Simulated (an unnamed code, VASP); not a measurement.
TiTe2 in VASP and in the unnamed code

File INCAR:

```
SYSTEM = TiTe2
PREC = Accurate
ENCUT = 520
EDIFF = 1E-6
ISMEAR = 0
SIGMA = 0.15
LREAL = .False.
LASPH = .True.
NELM = 100
ALGO = Normal
ISIF = 2
LWAVE = .False.
LCHARG = .False.
GGA = PE
NBANDS = 19
```

KPOINTS

```
Automatic mesh
0
Gamma
  12 12 8
  0 0 0
```

File POSCAR:

```
TiTe2
1.0
    3.9658509320      0.0000000000      0.0000000000
   -1.9829254660      3.4345276547      0.0000000000
    0.0000000000      0.0000000000      6.1731000000
Ti Te
1 2
Direct
    0.0000000000      0.0000000000      0.0000000000
    0.6666666667      0.3333333333      0.2628000000
    0.3333333333      0.6666666667      0.7372000000
```

Input for the unnamed code:

```yaml
crystal:
  lattice:
    - [3.965850932, 0.0, 0.0]
    - [-1.982925466, 3.4345276547, 0.0]
    - [0.0, 0.0, 6.1731]
  atoms:
    - { symbol: Ti, position: [0.0, 0.0, 0.0] }
    - { symbol: Te, position: [0.6666666667, 0.3333333333, 0.2628] }
    - { symbol: Te, position: [0.3333333333, 0.6666666667, 0.7372] }
basis:
  ecutwfc: 420
kpoints:
  mp_grid: { grid: [12, 12, 8] }
hamiltonian:
  xc: pbe
scf:
  occupations: { method: gaussian, width: 0.15 }
output:
  forces: true
  stress: true
  eigenvalues: true
```

Change from the starting cell: strain +0.050 along x and y, -0.050 along z, atoms carried along.

Alike in both runs: task single point; functional PBE; k mesh 12 × 12 × 8; occupations gaussian, width 0.15 eV; no spin polarisation.

```csv
,VASP,unnamed code
version,VASP 6.6.1,unnamed code
potentials or method,"VASP PAW PBE potentials, release 64 (Ti_sv, Te)","scalar-relativistic, plane waves, PAW"
plane-wave cutoff (eV),520,420
valence electrons in the cell,24,44
```

|  | VASP | unnamed code | unnamed code less VASP |
| --- | --- | --- | --- |
| gap on the k mesh at the Fermi level (eV) | none | none | - |
| pressure (GPa) | -1.4 | -1.4 | +0.02 |
| traceless stress, the component that is largest in VASP (GPa) | 3.21 | 3.21 | +0.002 |
| rms of the force components (eV/Å) | 0.016 | 0.020 | +0.0046 |

Atom by atom the forces differ by 0.005 eV/Å (rms over components). A gap of «none» marks a metal or a gap that the smearing closes. The functional is the same, so the differences come from potentials, cutoffs and numerics. VASP's potentials hold 24 valence electrons a cell and the unnamed code's 44, so a difference there can come from the potentials and not from the codes.

Neither program's run includes spin-orbit coupling.

Time and hardware:

- unnamed code: 14 s of wall time on 1 thread of an Arm Neoverse V2, started by `dft run input.yaml --threads 1 --pin off --max-ram 2560MiB --backend cpu --events-out ev --progress --plain --runs-dir out`.

Each time is that of a single run on a host shared with other jobs, which can slow it. A run may also have computed things that aren't shown. The unnamed code was a development build. These times show the scale of the cost.
